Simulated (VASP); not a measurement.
# Si16C16F (a cell with a defect) in VASP: single point with LDA

Aim: the single point of Si16C16F (a cell with a defect) with LDA.

Program: VASP 6.6.1. These are calculated values, not measurements. Logs are shortened: lines on timing, memory, paths and dates and some standing lists are left out, and cuts for length are marked.

## Step 1: The cell of the first run

The cell holds a defect, 33 atoms: a = 7.586 Å, b = 7.586 Å, c = 7.586 Å, α = 109.47°, β = 109.47°, γ = 109.47°.

## Step 2: Single point, LDA

INCAR

```
SYSTEM = Si16C16F
PREC = Accurate
ENCUT = 520
EDIFF = 1E-6
ISMEAR = -1
SIGMA = 0.01
LREAL = Auto
LASPH = .TRUE.
NELM = 120
ALGO = Normal
ISIF = 2
LWAVE = .FALSE.
LCHARG = .FALSE.
GGA = CA
NBANDS = 90
NELECT = 136.0
GGA_COMPAT = .FALSE.
```

KPOINTS

```
Automatic mesh
0
Gamma
  1 1 1
  0.25 0.25 0.25
```

POSCAR

```
Si16C16F
1.0
   -4.3797050000      4.3797050000     -4.3797050000
    4.3797050000      4.3797050000      4.3797050000
    4.3797050000     -4.3797050000     -4.3797050000
Si C F
16 16 1
Direct
    0.0001848900     -0.0023249700      0.7470607900
    0.0001931300      0.2473071900      0.4974331700
    0.0001867800      0.5003982400      0.2529287900
    0.0001891300      0.7531708400      0.0001546500
    0.2498286500      0.0031236300      0.5028796700
    0.2532777500      0.2507625000      0.2532493400
    0.2529556300      0.5003943800      0.0001512300
    0.2532833900      0.7534900300      0.7505279200
    0.5029147300      0.0031241600      0.2497990700
    0.4974733000      0.2473120800      0.0001673600
    0.4974630500      0.5003990100      0.7470648700
    0.5029124300      0.7500346700      0.5028854900
    0.7471083100     -0.0023184300      0.0001631400
    0.7474233700      0.2476337300      0.7473917900
    0.7471054300      0.5004049900      0.4974336900
    0.7505511000      0.7534808900      0.2532377400
    0.0001933700      0.0034323400      0.0001564100
    0.0001772300      0.2387820200      0.7385314900
    0.0001957100      0.5004036200      0.5031962800
    0.0001907500      0.7620124800      0.2617622400
    0.2501920600      0.0004000200      0.7501619600
    0.2501904100      0.2503976300      0.5001567700
    0.2617938500      0.5003953500      0.2617644700
    0.2618123300      0.7620097200      0.0001628200
    0.4971592700     -0.0026329800      0.4971341000
    0.5001930800      0.2504045900      0.2501719100
    0.5032197500      0.5003915400      0.0001523400
    0.5001986000      0.7504084200      0.7501686500
    0.7501908000      0.0003967900      0.2501567400
    0.7385894900      0.2387950700      0.0001747700
    0.7385742900      0.5004007900      0.7385376000
    0.7501838800      0.7503937000      0.5001469600
    0.0001800100      0.5003983300      0.0001363400
```

Potentials or basis: VASP PAW LDA potentials, release 64 (Si, C, F).

Started as:

```sh
> cat potpaw_LDA.64/Si/POTCAR potpaw_LDA.64/C/POTCAR potpaw_LDA.64/F/POTCAR > POTCAR
> mpirun -np 1 vasp_std > vasp.out
```

OUTCAR:

```text
SYSTEM = Si16C16F
   PREC = Accurate
   ENCUT = 520
   EDIFF = 1E-6
   ISMEAR = -1
   LREAL = Auto
   LASPH = .TRUE.
   NELM = 120
   ISIF = 2
   GGA = CA
   NELECT = 136.0

 ion  position               nearest neighbor table
   1  0.000  0.998  0.747-  18 1.85  21 1.88  32 1.88  17 1.91  16 3.06   5 3.06  15 3.08  12 3.08
                             8 3.08  10 3.08   4 3.08   2 3.09   7 3.11  14 3.11  13 3.14   6 3.14
   2  0.000  0.247  0.497-  18 1.85  22 1.88  29 1.88  19 1.91   5 3.06  16 3.06   6 3.08  11 3.08
                            13 3.08   9 3.08   3 3.08   1 3.09   7 3.11  14 3.11   8 3.14  15 3.14
   3  0.000  0.500  0.253-  19 1.90  33 1.92  30 1.96  23 1.96  20 1.96  15 3.08   2 3.08   8 3.08
                            10 3.11  13 3.11  16 3.11   5 3.11  12 3.11   6 3.11  14 3.13   7 3.13
   4  0.000  0.753  0.000-  17 1.90  33 1.92  20 1.96  31 1.96  24 1.96  13 3.08   6 3.08   1 3.08
                            15 3.11   8 3.11  16 3.11   5 3.11   9 3.11  11 3.11  14 3.13   7 3.13
   5  0.250  0.003  0.503-  20 1.85  22 1.88  21 1.88  25 1.91   2 3.06   1 3.06   6 3.08  11 3.08
                             8 3.08  10 3.08  14 3.08  16 3.09   4 3.11   3 3.11   9 3.14  12 3.14
   6  0.253  0.251  0.253-  23 1.85  22 1.88  26 1.88  17 1.91  11 3.06  15 3.06   2 3.08   5 3.08
                             9 3.08  10 3.08   4 3.08  12 3.09   3 3.11   7 3.11  13 3.14   1 3.14
   7  0.253  0.500  0.000-  27 1.90  33 1.92  24 1.96  23 1.96  18 1.96  11 3.08  16 3.08  10 3.08
                             2 3.11   8 3.11   1 3.11   9 3.11   6 3.11  12 3.11  14 3.13   4 3.13
   8  0.253  0.753  0.751-  24 1.85  28 1.88  21 1.88  19 1.91  10 3.06  13 3.06  11 3.08  12 3.08
                             5 3.08   1 3.08   3 3.08   9 3.09   7 3.11   4 3.11  15 3.14   2 3.14
   9  0.503  0.003  0.250-  24 1.85  26 1.88  29 1.88  25 1.91  10 3.06  13 3.06   6 3.08   2 3.08
[... 18 lines left out ...]
  20  0.000  0.762  0.262-  16 1.85   5 1.85   4 1.96   3 1.96
  21  0.250  0.000  0.750-   8 1.88   1 1.88  10 1.88   5 1.88
  22  0.250  0.250  0.500-   6 1.88   2 1.88  11 1.88   5 1.88
[... 9 lines left out ...]
  32  0.750  0.750  0.500-  15 1.88  16 1.88  12 1.88   1 1.88
  33  0.000  0.500  0.000-  14 1.92   4 1.92   7 1.92   3 1.92

  LATTYP: Found a body centered cubic cell.
 ALAT       =     8.7594100000

  Lattice vectors:

 A1 = (  -4.3797050000,   4.3797050000,  -4.3797050000)
 A2 = (   4.3797050000,   4.3797050000,   4.3797050000)
 A3 = (   4.3797050000,  -4.3797050000,  -4.3797050000)

Analysis of symmetry for initial positions (statically):
=====================================================================
 Subroutine PRICEL returns:
 Original cell was already a primitive cell.

 Routine SETGRP: Setting up the symmetry group for a
 body centered cubic supercell.

 Subroutine GETGRP returns: Found  1 space group operations
 (whereof  1 operations were pure point group operations)
 out of a pool of 48 trial point group operations.

The static configuration has the point symmetry C_1 .

[... 164 lines left out ...]
   EFERMI =   0.00;   METHOD = LEGACY
   ISMEAR =    -1;   SIGMA  =   0.01  broadening in eV -4-tet -1-fermi 0-gaus
   EFERMI_NEDOS =   21; number of points for ismear=-14 and -15
   IALGO  =     38    algorithm
   IMIX   =      4    mixing-type and parameters
     AMIX     =   0.40;   BMIX     =  1.00
     AMIX_MAG =   1.60;   BMIX_MAG =  1.00
  volume/ion in A,a.u.               =      10.18        68.72
  Fermi-wavevector in a.u.,A,eV,Ry     =   1.210941  2.288346 19.951282  1.466378
  Thomas-Fermi vector in A             =   2.346472
   LORBIT       =      0    0 simple, 1 ext, 2 COOP (PROOUT), +10 PAW based schemes
   GGA     = CA    functional components
   LHFCALC =     F    Hartree Fock is set to
   AEXX    =    0.0000 exact exchange contribution
   IVDW    =     0    specifies the selected vdW correction
   LEPSILON=     F    determine dielectric tensor
   LRPA    =     F    only Hartree local field effects (RPA)
 non-spin polarized calculation
  energy-cutoff  :      520.00
  volume of cell :      336.04
 maximum number of plane-waves:      9024
 NGX is ok and might be reduce to    56

 number of electron     135.9999988 magnetization

 Free energy of the ion-electron system (eV)
  ---------------------------------------------------
  ext. energy  EPLUGINS =         0.00000000
  ---------------------------------------------------
  free energy    TOTEN  =      -256.96179334 eV

  energy without entropy =     -256.96179334  energy(sigma->0) =     -256.96179334

 E-fermi :   8.0043     XC(G=0): -11.6322

 val. band max:        7.7006617042   @ k =   0.2500   0.2500   0.2500
 cond. band min:      11.5937916736   @ k =   0.2500   0.2500   0.2500
 fundamental gap:      3.8931299693
 Fermi energy:         8.0042576718

 k-point     1 :       0.2500    0.2500    0.2500
  band No.  band energies     occupation
      1     -18.1609      2.00000
      2      -6.0720      2.00000
      3      -6.0719      2.00000
      4      -6.0719      2.00000
      5      -5.3769      2.00000
      6      -3.7263      2.00000
[... 72 lines left out ...]
     79      12.1239      0.00000
     80      13.5026      0.00000
 [bands above 80 left out]

------------------------ aborting loop because EDIFF is reached ----------------------------------------

  FORCE on cell =-STRESS in cart. coord.  units (eV):
  Direction    XX          YY          ZZ          XY          YZ          ZX
  --------------------------------------------------------------------------------------
  -------------------------------------------------------------------------------------
  Total        9.3049376      9.3103857      9.3028363      0.0094906      0.0031822      0.0034239
  in kB       44.3638757     44.3898508     44.3538569      0.0452489      0.0151721      0.0163245
  external PRESSURE =      44.3691945 kB  Pullay stress =       0.0000000 kB

 VOLUME and BASIS-vectors are now :
 -----------------------------------------------------------------------------
  energy-cutoff  :      520.00
  volume of cell :      336.04
      direct lattice vectors                 reciprocal lattice vectors
    -4.379705000  4.379705000 -4.379705000     0.000000000  0.114162940 -0.114162940
     4.379705000  4.379705000  4.379705000     0.114162940  0.114162940  0.000000000
     4.379705000 -4.379705000 -4.379705000     0.114162940  0.000000000 -0.114162940

 POSITION                                       TOTAL-FORCE (eV/Angst)
 -----------------------------------------------------------------------------------
      7.64062      1.09843      1.09681         0.011477      0.005780      0.005970
      3.26090     -1.09463     -1.09632         0.012210     -0.007256     -0.006176
      3.29853      1.08466      1.08303        -0.060667      0.059763      0.059335
      3.29852      3.29882      3.29716        -0.059881     -0.059003     -0.058499
      1.12197     -1.09461     -3.28296        -0.012179     -0.008338      0.006608
      1.09814      1.09839     -1.12017         0.005868      0.006761      0.012606
[... 25 lines left out ...]
      2.19142      4.38159     -2.18958         0.003078      0.003393     -0.000007
      2.19141      2.19179      2.19021         0.001337      0.001171     -0.000708
 -----------------------------------------------------------------------------------
    total drift:                                0.019314      0.016671      0.004660

  FREE ENERGIE OF THE ION-ELECTRON SYSTEM (eV)
  ---------------------------------------------------
  free  energy   TOTEN  =      -256.9617933422 eV

  energy  without entropy=     -256.9617933422  energy(sigma->0) =     -256.96179334
```

OSZICAR:

```text
N       E                     dE             d eps       ncg     rms          rms(c)
DAV:   1     0.438388740658E+03    0.43839E+03   -0.63313E+04   180   0.137E+03
DAV:   2    -0.245361658722E+03   -0.68375E+03   -0.65137E+03   230   0.241E+02
DAV:   3    -0.290706007900E+03   -0.45344E+02   -0.44863E+02   216   0.609E+01
DAV:   4    -0.291661233748E+03   -0.95523E+00   -0.95290E+00   216   0.981E+00
DAV:   5    -0.291683832069E+03   -0.22598E-01   -0.22574E-01   216   0.145E+00    0.368E+01
DAV:   6    -0.258362527601E+03    0.33321E+02   -0.11311E+02   200   0.249E+01    0.166E+01
DAV:   7    -0.257325855899E+03    0.10367E+01   -0.91737E+00   224   0.804E+00    0.699E+00
DAV:   8    -0.257007134754E+03    0.31872E+00   -0.61761E-01   208   0.238E+00    0.246E+00
DAV:   9    -0.256962694785E+03    0.44440E-01   -0.10463E-01   208   0.998E-01    0.425E-01
DAV:  10    -0.256961776028E+03    0.91876E-03   -0.22187E-02   208   0.594E-01    0.233E-01
DAV:  11    -0.256961858867E+03   -0.82839E-04   -0.34317E-03   200   0.183E-01    0.161E-01
DAV:  12    -0.256961848149E+03    0.10719E-04   -0.27152E-03   208   0.185E-01    0.716E-02
DAV:  13    -0.256961807687E+03    0.40461E-04   -0.38552E-04   224   0.712E-02    0.454E-02
DAV:  14    -0.256961793219E+03    0.14468E-04   -0.18958E-04   200   0.407E-02    0.142E-02
DAV:  15    -0.256961793792E+03   -0.57230E-06   -0.15712E-05   192   0.131E-02    0.458E-03
DAV:  16    -0.256961793342E+03    0.44946E-06   -0.18281E-06   144   0.721E-03
   1 F= -.25696179E+03 E0= -.25696179E+03  d E =-.121754E-12
```

stdout:

```text
POSCAR found type information on POSCAR SiC F
 POSCAR found :  3 types and      33 ions
 scaLAPACK will be used
 LDA part: xc-table for (Slater(with rela. corr.)+CA(PZ))
 , standard interpolation
 POSCAR, INCAR and KPOINTS ok, starting setup
 FFT: planning ... GRIDC
 FFT: planning ... GRID_SOFT
 FFT: planning ... GRID
 WAVECAR not read
 entering main loop
 the old and the new charge density differ
 old charge density:   135.00000 new  136.00000
    0.368E+01
```

It took 48 s on 1 thread of Intel Xeon 8481C, shared host; peak memory 0.32 GiB.

What came out:

| Property | Result |
| --- | --- |
| Free energy | -256.9618 eV |
| Largest force | 0.104 eV/Å |

Forces in eV/Å, atoms in the order of the input:
```
Si   0.011  0.006  0.006
Si   0.012 -0.007 -0.006
Si  -0.061  0.060  0.059
Si  -0.060 -0.059 -0.058
Si  -0.012 -0.008  0.007
Si   0.006  0.007  0.013
Si   0.059 -0.061  0.059
Si   0.007 -0.012 -0.007
Si  -0.008 -0.012  0.007
Si  -0.007  0.012 -0.007
Si  -0.007  0.007 -0.013
Si  -0.008 -0.007  0.012
Si   0.006  0.011  0.006
Si   0.059  0.058 -0.060
Si   0.007 -0.008 -0.013
Si  -0.012  0.007 -0.007
C   -0.014 -0.014 -0.013
C    0.026 -0.004 -0.002
C   -0.015  0.013  0.013
C   -0.023 -0.002 -0.001
C    0.002  0.003  0.001
C    0.003  0.003  0.000
C   -0.001 -0.002  0.024
C    0.001 -0.024  0.001
C    0.011  0.012 -0.013
C    0.001  0.003  0.001
C    0.013 -0.015  0.013
C    0.002  0.003  0.001
C    0.003  0.003  0.000
C   -0.004  0.027  0.002
C    0.000 -0.003 -0.025
C    0.003  0.003  0.000
F    0.001  0.001 -0.001
```

Caveat: the k points lie up to 1.01 Å⁻¹ apart, too coarse for converged energies, forces and pressures; the cell carries a net charge on a neutralising background, which shifts energy and pressure; the cell is charged against a uniform background, so pressure and absolute levels hang on convention.
